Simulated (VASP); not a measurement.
# AcSb (Cm) in VASP: single point with PBE

Aim: the single point of AcSb with PBE.

Everything below comes from runs of VASP 6.6.1. Logs are shortened: lines on timing, memory, paths and dates and some standing lists are left out, and cuts for length are marked.

**1. The cell of the first run**

Symmetry: Cm, No. 8, monoclinic system. Conventional cell: a = 12.723 Å, b = 4.463 Å, c = 5.165 Å, α = 90.00°, β = 90.00°, γ = 90.00°. Within 4.6 Å of Ac (site symmetry m) lie 7 Sb at 3.27 to 3.76 Å and 6 Ac at 3.95 to 4.58 Å. Ac (site symmetry m) has 7 Sb at 3.34 to 3.75 Å and 6 Ac at 3.95 to 4.58 Å within 4.6 Å. Within 4.5 Å of Sb (site symmetry m) lie 7 Ac at 3.35 to 3.76 Å and 4 Sb at 3.88 to 4.46 Å. Within 4.5 Å of Sb (site symmetry m) lie 7 Ac at 3.27 to 3.75 Å and 4 Sb at 3.88 to 4.46 Å.

**2. Single point, PBE (atom 1 (Ac) moved 0.2 Å along z)**

Input file INCAR:

```
PREC = Accurate ; ENCUT = 500
EDIFF = 1E-6 ; ISMEAR = 0
SIGMA = 0.05 ; LREAL = False
LASPH = True ; NELM = 200
ALGO = Normal ; ISIF = 2
LWAVE = False ; LCHARG = False
GGA = PE ; NBANDS = 24
GGA_COMPAT = False ; LMAXMIX = 6
```

Input file KPOINTS:

```
regular mesh
0
Gamma
  8 8 8
```

Input file POSCAR:

```
AcSb
1.0
    2.2317117582     -6.3615473082      0.0000000000
    2.2317117582      6.3615473082      0.0000000000
    0.0000000000      0.0000000000      5.1648473062
Ac Sb
2 2
Direct
    0.8763996646      0.1236003354      0.2887233132
    0.1236003354      0.8763996646      0.7500000000
    0.6136967077      0.3863032923      0.2500000000
    0.3863032923      0.6136967077      0.7500000000
```

Potentials or basis: VASP PAW PBE potentials, release 64 (Ac, Sb).

Run with:

```sh
> cat potpaw_PBE.64/Ac/POTCAR potpaw_PBE.64/Sb/POTCAR > POTCAR
> mpirun -np 1 vasp_std > vasp.out
```

OUTCAR:

```text
PREC = Accurate
   ENCUT = 500
   EDIFF = 1E-6
   ISMEAR = 0
   LREAL = False
   LASPH = True
   NELM = 200
   ISIF = 2
   GGA = PE

 ion  position               nearest neighbor table
   1  0.876  0.124  0.289-   4 3.27   4 3.27   3 3.35   4 3.57   4 3.57
   2  0.124  0.876  0.750-   4 3.34   3 3.42   3 3.42   3 3.42   3 3.42
   3  0.614  0.386  0.250-   1 3.35   2 3.42   2 3.42   2 3.42   2 3.42
   4  0.386  0.614  0.750-   1 3.27   1 3.27   2 3.34   1 3.57   1 3.57

  LATTYP: Found a base centered orthorhombic cell.
 ALAT       =     4.4634235164
 B/A-ratio  =     2.8505237224
 C/A-ratio  =     1.1571492795

  Lattice vectors:

 A1 = (   2.2317117582,  -6.3615473082,   0.0000000000)
 A2 = (   2.2317117582,   6.3615473082,   0.0000000000)
 A3 = (   0.0000000000,   0.0000000000,   5.1648473062)

Analysis of symmetry for initial positions (statically):
=====================================================================
 Subroutine PRICEL returns:
 Original cell was already a primitive cell.

 Routine SETGRP: Setting up the symmetry group for a
 base centered orthorhombic supercell.

 Subroutine GETGRP returns: Found  2 space group operations
 (whereof  2 operations were pure point group operations)
 out of a pool of  8 trial point group operations.

The static configuration has the point symmetry C_1h.

Analysis of symmetry for dynamics (positions and initial velocities):
=====================================================================
 Subroutine PRICEL returns:
 Original cell was already a primitive cell.

 Routine SETGRP: Setting up the symmetry group for a
 base centered orthorhombic supercell.

 Subroutine GETGRP returns: Found  2 space group operations
 (whereof  2 operations were pure point group operations)
 out of a pool of  8 trial point group operations.

The dynamic configuration has the point symmetry C_1h.

 Subroutine INISYM returns: Found  2 space group operations
 (whereof  2 operations are pure point group operations),
 and found     1 'primitive' translations

----------------------------------------------------------------------------------------

                                     Primitive cell

  volume of cell :     146.6521

  direct lattice vectors                    reciprocal lattice vectors
     2.231711758 -6.361547308  0.000000000     0.224043270 -0.078597230  0.000000000
     2.231711758  6.361547308  0.000000000     0.224043270  0.078597230  0.000000000
     0.000000000  0.000000000  5.164847306     0.000000000  0.000000000  0.193616566

  length of vectors
     6.741648280  6.741648280  5.164847306     0.237429803  0.237429803  0.193616566

  position of ions in fractional coordinates (direct lattice)
     0.876399665  0.123600335  0.288723313
     0.123600335  0.876399665  0.750000000
     0.613696708  0.386303292  0.250000000
     0.386303292  0.613696708  0.750000000

  ion indices of the primitive-cell ions
   primitive index   ion index
                 1           1
                 2           2
                 3           3
                 4           4

----------------------------------------------------------------------------------------

 KPOINTS: regular mesh

Automatic generation of k-mesh.
 Grid dimensions read from file:
 generate k-points for:    8    8    8

 Generating k-lattice:

  Cartesian coordinates                     Fractional coordinates (reciprocal lattice)
     0.028005409 -0.009824654  0.000000000     0.125000000  0.000000000  0.000000000
     0.028005409  0.009824654  0.000000000     0.000000000  0.125000000  0.000000000
     0.000000000  0.000000000  0.024202071     0.000000000  0.000000000  0.125000000

  Length of vectors
     0.029678725  0.029678725  0.024202071

  Shift w.r.t. Gamma in fractional coordinates (k-lattice)
     0.000000000  0.000000000  0.000000000

 Subroutine IBZKPT returns following result:
 ===========================================

 Found    150 irreducible k-points:

 Following reciprocal coordinates:
            Coordinates               Weight
  0.000000  0.000000  0.000000      1.000000
  0.125000  0.000000  0.000000      4.000000
  0.250000  0.000000  0.000000      4.000000
  0.375000 -0.000000  0.000000      4.000000
  0.500000  0.000000  0.000000      2.000000
  0.125000  0.125000  0.000000      2.000000
[... 16 lines left out ...]
  0.125000  0.000000  0.125000      4.000000
 -0.125000  0.000000  0.125000      4.000000
 [... further k-points ...]
   k-points           NKPTS =    150   k-points in BZ     NKDIM =    150   number of bands    NBANDS=     24
   number of dos      NEDOS =    301   number of ions     NIONS =      4
   total plane-waves  NPLWV = 100000
   dimension x,y,z NGX =    50 NGY =   50 NGZ =   40
   dimension x,y,z NGXF=   100 NGYF=  100 NGZF=   80
   ions per type =               2   2
   NGX,Y,Z   is equivalent  to a cutoff of  12.33, 12.33, 12.88 a.u.
   NGXF,Y,Z  is equivalent  to a cutoff of  24.66, 24.66, 25.75 a.u.
 SYSTEM =  unknown system
   PREC   = accura    normal or accurate (medium, high low for compatibility)
   ISTART =      0    job   : 0-new  1-cont  2-samecut
   ICHARG =      2    charge: 1-file 2-atom 10-const
   ISPIN  =      1    spin polarized calculation?
   LNONCOLLINEAR =      F non collinear calculations
   LSORBIT =      F    spin-orbit coupling
   LASPH  =      T    aspherical Exc in radial PAW
   ENCUT  =  500.0 eV  36.75 Ry    6.06 a.u.  12.29 12.29  9.42*2*pi/ulx,y,z
   NELM   =    200;   NELMIN=  2; NELMDL= -5     # of ELM steps
   EDIFF  = 0.1E-05   stopping-criterion for ELM
   LREAL  =      F    real-space projection
   EDIFFG = 0.1E-04   stopping-criterion for IOM
   NSW    =      0    number of steps for IOM
   IBRION =     -1    ionic relax: 0-MD 1-quasi-New 2-CG
   NFREE  =      0    steps in history (QN), initial steepest desc. (CG)
   ISIF   =      2    stress and relaxation
   ISYM   =      2    0-nonsym 1-usesym 2-fastsym
   POTIM  = 0.5000    time-step for ionic-motion
   TEBEG  =    0.0;   TEEND  =   0.0 temperature during run
   PSTRESS=    0.0 pullay stress
   NELECT =      32.0000    total number of electrons
   NUPDOWN=      -1.0000    fix difference up-down
   EMIN   =  10.00;   EMAX   =-10.00  energy-range for DOS
   EFERMI =   0.00;   METHOD = LEGACY
   ISMEAR =     0;   SIGMA  =   0.05  broadening in eV -4-tet -1-fermi 0-gaus
   EFERMI_NEDOS =   21; number of points for ismear=-14 and -15
   IALGO  =     38    algorithm
   IMIX   =      4    mixing-type and parameters
     AMIX     =   0.40;   BMIX     =  1.00
     AMIX_MAG =   1.60;   BMIX_MAG =  1.00
  volume/ion in A,a.u.               =      36.66       247.41
  Fermi-wavevector in a.u.,A,eV,Ry     =   0.985588  1.862491 13.216476  0.971384
  Thomas-Fermi vector in A             =   2.116906
   LORBIT       =      0    0 simple, 1 ext, 2 COOP (PROOUT), +10 PAW based schemes
   GGA     = PE    functional components
   LHFCALC =     F    Hartree Fock is set to
   AEXX    =    0.0000 exact exchange contribution
   IVDW    =     0    specifies the selected vdW correction
   LEPSILON=     F    determine dielectric tensor
   LRPA    =     F    only Hartree local field effects (RPA)
 non-spin polarized calculation
 Gauss-broadening in eV      SIGMA  =   0.05
  energy-cutoff  :      500.00
  volume of cell :      146.65
 maximum number of plane-waves:      3745
 NGX is ok and might be reduce to    50
   NGX = 25   NGY = 25   NGZ = 19

 number of electron      31.9999999 magnetization

 Free energy of the ion-electron system (eV)
  ---------------------------------------------------
  ext. energy  EPLUGINS =         0.00000000
  ---------------------------------------------------
  free energy    TOTEN  =       -20.67493436 eV

  energy without entropy =      -20.67436575  energy(sigma->0) =      -20.67465005

 E-fermi :   6.3898     XC(G=0):  -9.4893

 val. band max:        6.3593837872   @ k =  -0.3750   0.3750   0.0000
 cond. band min:       6.3915799619   @ k =   0.2500   0.1250   0.0000
 fundamental gap:      0.0321961746
 Fermi energy:         6.3897991651

 k-point     1 :       0.0000    0.0000    0.0000
  band No.  band energies     occupation
      1     -29.0748      2.00000
      2     -29.0305      2.00000
      3      -9.1212      2.00000
      4      -8.9664      2.00000
      5      -8.6968      2.00000
      6      -8.6928      2.00000
[... 16 lines left out ...]
     23       8.9621      0.00000
     24       9.3370      0.00000

 k-point     2 :       0.1250    0.0000    0.0000
  band No.  band energies     occupation
      1     -29.0733      2.00000
      2     -29.0299      2.00000
      3      -9.1094      2.00000
      4      -8.9530      2.00000
      5      -8.7639      2.00000
      6      -8.7144      2.00000
[... 16 lines left out ...]
     23       9.4690      0.00000
     24       9.6026      0.00000

 k-point     3 :       0.2500    0.0000    0.0000
  band No.  band energies     occupation
      1     -29.0697      2.00000
      2     -29.0284      2.00000
      3      -9.0842      2.00000
      4      -8.9392      2.00000
      5      -8.8964      2.00000
      6      -8.8025      2.00000
[... 16 lines left out ...]
     23       9.9320      0.00000
     24      10.4090      0.00000
[... 514 lines left out ...]
 k-point    23 :       0.1250    0.0000    0.1250
  band No.  band energies     occupation
      1     -29.0723      2.00000
      2     -29.0306      2.00000
      3      -9.0922      2.00000
      4      -8.9736      2.00000
      5      -8.7646      2.00000
      6      -8.7183      2.00000
[... 16 lines left out ...]
     23       9.4691      0.00000
     24       9.8701      0.00000

 k-point    24 :      -0.1250    0.0000    0.1250
  band No.  band energies     occupation
      1     -29.0724      2.00000
      2     -29.0305      2.00000
      3      -9.1077      2.00000
      4      -8.9504      2.00000
      5      -8.7718      2.00000
      6      -8.7187      2.00000
[... 16 lines left out ...]
     23       9.3966      0.00000
     24       9.8754      0.00000

 [... further k-points ...]

------------------------ aborting loop because EDIFF is reached ----------------------------------------

  FORCE on cell =-STRESS in cart. coord.  units (eV):
  Direction    XX          YY          ZZ          XY          YZ          ZX
  --------------------------------------------------------------------------------------
  -------------------------------------------------------------------------------------
  Total        0.4890149      0.0803867      0.3549826      0.0000000     -0.0212111      0.0000000
  in kB        5.3424973      0.8782267      3.8781915      0.0000000     -0.2317321      0.0000000
  external PRESSURE =       3.3663052 kB  Pullay stress =       0.0000000 kB

 VOLUME and BASIS-vectors are now :
 -----------------------------------------------------------------------------
  energy-cutoff  :      500.00
  volume of cell :      146.65
      direct lattice vectors                 reciprocal lattice vectors
     2.231711758 -6.361547308  0.000000000     0.224043270 -0.078597230  0.000000000
     2.231711758  6.361547308  0.000000000     0.224043270  0.078597230  0.000000000
     0.000000000  0.000000000  5.164847306     0.000000000  0.000000000  0.193616566

 POSITION                                       TOTAL-FORCE (eV/Angst)
 -----------------------------------------------------------------------------------
      2.23171     -4.78897      1.49121         0.000000      0.031316     -0.842931
      2.23171      4.78897      3.87364         0.000000      0.007646      0.208679
      2.23171     -1.44657      1.29121         0.000000     -0.017585     -0.012560
      2.23171      1.44657      3.87364         0.000000     -0.021377      0.646811
 -----------------------------------------------------------------------------------
    total drift:                               -0.000000     -0.000009      0.000368

  FREE ENERGIE OF THE ION-ELECTRON SYSTEM (eV)
  ---------------------------------------------------
  free  energy   TOTEN  =       -20.6749343629 eV

  energy  without entropy=      -20.6743657467  energy(sigma->0) =      -20.67465005
```

Wall time 17 min (1 thread of Intel Xeon 8259CL, shared host); peak memory 0.69 GiB.

Results:

- Free energy: -20.6749 eV
- Pressure: 0.3 GPa
- Largest force: 0.844 eV/Å
- Band gap on the k mesh: zero (bands 16 and 17 overlap by 0.03 eV)

Forces in eV/Å, atoms in the order of the input:
```
Ac   0.000  0.031 -0.843
Ac   0.000  0.008  0.209
Sb   0.000 -0.018 -0.013
Sb   0.000 -0.021  0.647
```

Caveat: the cell differs from its parent crystal (atom 1 (Ac) moved 0.2 Å along z); spin-orbit coupling is left out, which moves the levels of the heavy elements.

The gap in the log of VASP goes by the Fermi energy; the results here count the filled bands.